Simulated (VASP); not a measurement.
# SiGe2 (Fm-3m) in VASP: a series of runs, part 2 of 2

VASP 6.6.1. The steps go on from the part before.

## 3. Single point, LDA

This run uses another cell than the first one, of 18.75 Å³/atom.

Contents of INCAR:

```
PREC = Accurate ; ENCUT = 500
EDIFF = 1E-6 ; ISMEAR = 0
SIGMA = 0.05 ; LREAL = False
LASPH = True ; NELM = 120
ALGO = Normal ; ISIF = 2
LWAVE = False ; LCHARG = False
GGA = CA ; NBANDS = 23
GGA_COMPAT = False
```

Contents of KPOINTS:

```
Automatic mesh
0
Gamma
  6 6 6
```

Contents of POSCAR:

```
SiGe2
1.0
    0.0000000000      3.0410497065      3.0410497065
    3.0410497065      0.0000000000      3.0410497065
    3.0410497065      3.0410497065      0.0000000000
Si Ge
1 2
Direct
    0.0000000000      0.0000000000      0.0000000000
    0.2500000000      0.2500000000      0.2500000000
    0.7500000000      0.7500000000      0.7500000000
```

Potentials or basis: VASP PAW LDA potentials, release 64 (Si, Ge_d).

Run with:

```
$ cat potpaw_LDA.64/Si/POTCAR potpaw_LDA.64/Ge_d/POTCAR > POTCAR
$ mpirun -np 1 vasp_std > vasp.out
```

OUTCAR:

```text
PREC = Accurate
   ENCUT = 500
   EDIFF = 1E-6
   ISMEAR = 0
   LREAL = False
   LASPH = True
   NELM = 120
   ISIF = 2
   GGA = CA

 ion  position               nearest neighbor table
   1  0.000  0.000  0.000-   3 2.63   3 2.63   3 2.63   2 2.63   2 2.63   2 2.63   3 2.63   2 2.63

   2  0.250  0.250  0.250-   1 2.63   1 2.63   1 2.63   1 2.63
   3  0.750  0.750  0.750-   1 2.63   1 2.63   1 2.63   1 2.63

  LATTYP: Found a face centered cubic cell.
 ALAT       =     6.0820994130

  Lattice vectors:

 A1 = (   0.0000000000,   3.0410497065,   3.0410497065)
 A2 = (   3.0410497065,   0.0000000000,   3.0410497065)
 A3 = (   3.0410497065,   3.0410497065,   0.0000000000)

Analysis of symmetry for initial positions (statically):
=====================================================================
 Subroutine PRICEL returns:
 Original cell was already a primitive cell.

 Routine SETGRP: Setting up the symmetry group for a
 face centered cubic supercell.

 Subroutine GETGRP returns: Found 48 space group operations
 (whereof 48 operations were pure point group operations)
 out of a pool of 48 trial point group operations.

The static configuration has the point symmetry O_h .

Analysis of symmetry for dynamics (positions and initial velocities):
=====================================================================
 Subroutine PRICEL returns:
 Original cell was already a primitive cell.

 Routine SETGRP: Setting up the symmetry group for a
 face centered cubic supercell.

 Subroutine GETGRP returns: Found 48 space group operations
 (whereof 48 operations were pure point group operations)
 out of a pool of 48 trial point group operations.

The dynamic configuration has the point symmetry O_h .

 Subroutine INISYM returns: Found 48 space group operations
 (whereof 48 operations are pure point group operations),
 and found     1 'primitive' translations
[... 102 lines left out ...]
   EFERMI =   0.00;   METHOD = LEGACY
   ISMEAR =     0;   SIGMA  =   0.05  broadening in eV -4-tet -1-fermi 0-gaus
   EFERMI_NEDOS =   21; number of points for ismear=-14 and -15
   IALGO  =     38    algorithm
   IMIX   =      4    mixing-type and parameters
     AMIX     =   0.40;   BMIX     =  1.00
     AMIX_MAG =   1.60;   BMIX_MAG =  1.00
  volume/ion in A,a.u.               =      18.75       126.52
  Fermi-wavevector in a.u.,A,eV,Ry     =   1.356515  2.563442 25.036533  1.840133
  Thomas-Fermi vector in A             =   2.483512
   LORBIT       =      0    0 simple, 1 ext, 2 COOP (PROOUT), +10 PAW based schemes
   GGA     = CA    functional components
   LHFCALC =     F    Hartree Fock is set to
   AEXX    =    0.0000 exact exchange contribution
   IVDW    =     0    specifies the selected vdW correction
   LEPSILON=     F    determine dielectric tensor
   LRPA    =     F    only Hartree local field effects (RPA)
 non-spin polarized calculation
 Gauss-broadening in eV      SIGMA  =   0.05
  energy-cutoff  :      500.00
  volume of cell :       56.25
 maximum number of plane-waves:      1458
   NGX = 15   NGY = 15   NGZ = 15

 number of electron      32.0000003 magnetization

 Free energy of the ion-electron system (eV)
  ---------------------------------------------------
  ext. energy  EPLUGINS =         0.00000000
  ---------------------------------------------------
  free energy    TOTEN  =       -15.20223537 eV

  energy without entropy =      -15.19758758  energy(sigma->0) =      -15.19991147

 E-fermi :   6.6143     XC(G=0): -10.9616

 val. band max:        6.4487458931   @ k =   0.5000   0.3333   0.0000
 cond. band min:       6.6331378492   @ k =   0.3333   0.1667   0.0000
 fundamental gap:      0.1843919561
 Fermi energy:         6.6143407721

 k-point     1 :       0.0000    0.0000    0.0000
  band No.  band energies     occupation
      1     -18.1674      2.00000
      2     -18.1674      2.00000
      3     -18.1416      2.00000
      4     -18.1416      2.00000
      5     -18.1416      2.00000
      6     -18.0850      2.00000
[... 405 lines left out ...]
     22      13.4664      0.00000
     23      16.0504      0.00000

------------------------ aborting loop because EDIFF is reached ----------------------------------------

  FORCE on cell =-STRESS in cart. coord.  units (eV):
  Direction    XX          YY          ZZ          XY          YZ          ZX
  --------------------------------------------------------------------------------------
  -------------------------------------------------------------------------------------
  Total       -0.0026190     -0.0026190     -0.0026190      0.0000000      0.0000000      0.0000000
  in kB       -0.0746011     -0.0746011     -0.0746011      0.0000000      0.0000000      0.0000000
  external PRESSURE =      -0.0746011 kB  Pullay stress =       0.0000000 kB

 VOLUME and BASIS-vectors are now :
 -----------------------------------------------------------------------------
  energy-cutoff  :      500.00
  volume of cell :       56.25
      direct lattice vectors                 reciprocal lattice vectors
     0.000000000  3.041049706  3.041049706    -0.164416911  0.164416911  0.164416911
     3.041049706  0.000000000  3.041049706     0.164416911 -0.164416911  0.164416911
     3.041049706  3.041049706  0.000000000     0.164416911  0.164416911 -0.164416911

 POSITION                                       TOTAL-FORCE (eV/Angst)
 -----------------------------------------------------------------------------------
      0.00000      0.00000      0.00000         0.000000      0.000000      0.000000
      1.52052      1.52052      1.52052         0.000000      0.000000      0.000000
      4.56157      4.56157      4.56157        -0.000000     -0.000000     -0.000000
 -----------------------------------------------------------------------------------
    total drift:                               -0.000000     -0.000000      0.000000

  FREE ENERGIE OF THE ION-ELECTRON SYSTEM (eV)
  ---------------------------------------------------
  free  energy   TOTEN  =       -15.2022353727 eV

  energy  without entropy=      -15.1975875757  energy(sigma->0) =      -15.19991147
```

Wall time 16 s (1 thread of Intel Xeon 8481C, shared host); peak memory 0.15 GiB.

Results:

```yaml
Free_energy: -15.2022 eV
Pressure: 0.0 GPa
Band_gap_on_the_k_mesh: zero (bands 16 and 17 overlap by 1.97 eV)
```

## 4. Single point, LDA (18.75 Å³/atom)

This run uses another cell than the first one, of 18.75 Å³/atom.

Contents of INCAR:

```
ALGO     = Normal         # electronic algorithm
EDIFF    = 1E-6           # SCF threshold, eV
ENCUT    = 500            # plane-wave cutoff, eV
GGA_COMPAT= False        
ISIF     = 2              # what is computed and relaxed
ISMEAR   = -1             # smearing method
LASPH    = True           # aspherical terms in the spheres
LCHARG   = False          # write CHGCAR
LREAL    = False          # projectors in reciprocal space
LWAVE    = False          # write WAVECAR
NBANDS   = 23             # bands
NELM     = 120            # most SCF steps
PREC     = Accurate       # precision mode
SIGMA    = 0.15           # smearing width, eV
```

Contents of KPOINTS:

```
k-points
0
Gamma
  12 12 12
```

Contents of POSCAR:

```
SiGe2
1.0
    0.0000000000      3.0410000000      3.0410000000
    3.0410000000      0.0000000000      3.0410000000
    3.0410000000      3.0410000000      0.0000000000
Si Ge
1 2
Direct
    0.0000000000      0.0000000000      0.0000000000
    0.2500000000      0.2500000000      0.2500000000
    0.7500000000      0.7500000000      0.7500000000
```

Potentials or basis: VASP PAW LDA potentials, release 64 (Si, Ge_d).

Run with:

```
$ cat potpaw_LDA.64/Si/POTCAR potpaw_LDA.64/Ge_d/POTCAR > POTCAR
$ mpirun -np 1 vasp_std > vasp.out
```

OUTCAR:

```text
EDIFF = 1E-6
   ENCUT = 500
   ISIF = 2
   ISMEAR = -1
   LASPH = True
   LREAL = False
   NELM = 120
   PREC = Accurate

 ion  position               nearest neighbor table
   1  0.000  0.000  0.000-   3 2.63   3 2.63   3 2.63   2 2.63   2 2.63   2 2.63   3 2.63   2 2.63

   2  0.250  0.250  0.250-   1 2.63   1 2.63   1 2.63   1 2.63
   3  0.750  0.750  0.750-   1 2.63   1 2.63   1 2.63   1 2.63

  LATTYP: Found a face centered cubic cell.
 ALAT       =     6.0820000000

  Lattice vectors:

 A1 = (   0.0000000000,   3.0410000000,   3.0410000000)
 A2 = (   3.0410000000,   0.0000000000,   3.0410000000)
 A3 = (   3.0410000000,   3.0410000000,   0.0000000000)

Analysis of symmetry for initial positions (statically):
=====================================================================
 Subroutine PRICEL returns:
 Original cell was already a primitive cell.

 Routine SETGRP: Setting up the symmetry group for a
 face centered cubic supercell.

 Subroutine GETGRP returns: Found 48 space group operations
 (whereof 48 operations were pure point group operations)
 out of a pool of 48 trial point group operations.

The static configuration has the point symmetry O_h .
[... 156 lines left out ...]
  ext. energy  EPLUGINS =         0.00000000
  ---------------------------------------------------
  free energy    TOTEN  =       -15.30948235 eV

  energy without entropy =      -15.20565867  energy(sigma->0) =      -15.25757051

 E-fermi :   6.7083     XC(G=0): -10.9626

 val. band max:        6.6782978012   @ k =  -0.3333   0.3333   0.0833
 cond. band min:       6.7116726419   @ k =  -0.3333   0.2500   0.0000
 fundamental gap:      0.0333748407
 Fermi energy:         6.7082843281

 k-point     1 :       0.0000    0.0000    0.0000
  band No.  band energies     occupation
      1     -18.1523      2.00000
      2     -18.1523      2.00000
      3     -18.1268      2.00000
      4     -18.1268      2.00000
      5     -18.1268      2.00000
      6     -18.0701      2.00000
[... 613 lines left out ...]
     22      14.4296      0.00000
     23      15.8780      0.00000

 [... further k-points ...]
[... 5 lines left out ...]
  --------------------------------------------------------------------------------------
  -------------------------------------------------------------------------------------
  Total       -0.0174821     -0.0174821     -0.0174821      0.0000000     -0.0000000     -0.0000000
  in kB       -0.4979945     -0.4979945     -0.4979945      0.0000000     -0.0000000     -0.0000000
  external PRESSURE =      -0.4979945 kB  Pullay stress =       0.0000000 kB

 VOLUME and BASIS-vectors are now :
 -----------------------------------------------------------------------------
  energy-cutoff  :      500.00
  volume of cell :       56.24
      direct lattice vectors                 reciprocal lattice vectors
     0.000000000  3.041000000  3.041000000    -0.164419599  0.164419599  0.164419599
     3.041000000  0.000000000  3.041000000     0.164419599 -0.164419599  0.164419599
     3.041000000  3.041000000  0.000000000     0.164419599  0.164419599 -0.164419599

 POSITION                                       TOTAL-FORCE (eV/Angst)
 -----------------------------------------------------------------------------------
      0.00000      0.00000      0.00000         0.000000     -0.000000      0.000000
      1.52050      1.52050      1.52050         0.000000     -0.000000     -0.000000
      4.56150      4.56150      4.56150        -0.000000      0.000000      0.000000
 -----------------------------------------------------------------------------------
    total drift:                               -0.000000     -0.000000      0.000000

  FREE ENERGIE OF THE ION-ELECTRON SYSTEM (eV)
  ---------------------------------------------------
  free  energy   TOTEN  =       -15.3094823527 eV

  energy  without entropy=      -15.2056586708  energy(sigma->0) =      -15.25757051
```

Wall time 38 s (1 thread of Intel Xeon 8481C, shared host); peak memory 0.2 GiB.

What came out:

| Quantity | Value |
| --- | --- |
| Free energy | -15.3095 eV |
| Pressure | 0.0 GPa |
| Band gap on the k mesh | zero (bands 16 and 17 overlap by 2.22 eV) |

## 5. Summary

```csv
cell,k mesh,smearing,gap on the mesh (eV),pressure (GPa)
"a = 4.235 Å, angles 60.0°, 3 atoms",6 × 6 × 6,gaussian 0.05 eV,none,3.6
"a = 4.301 Å, angles 60.0°, 3 atoms",6 × 6 × 6,gaussian 0.05 eV,none,0.0
"a = 4.301 Å, angles 60.0°, 3 atoms",12 × 12 × 12,fermi-dirac 0.15 eV,none,0.0
```

Alike in all rows: task single point; level LDA; potentials or basis VASP PAW LDA potentials, release 64 (Si, Ge_d); no spin polarisation; cutoff (eV) 500.

Caveats: the cell stands under pressure (at least some runs).

Total energies depend on the potentials used, so only differences within one code and one set of settings carry meaning.

The gap in the log of VASP goes by the Fermi energy; the results here count the filled bands.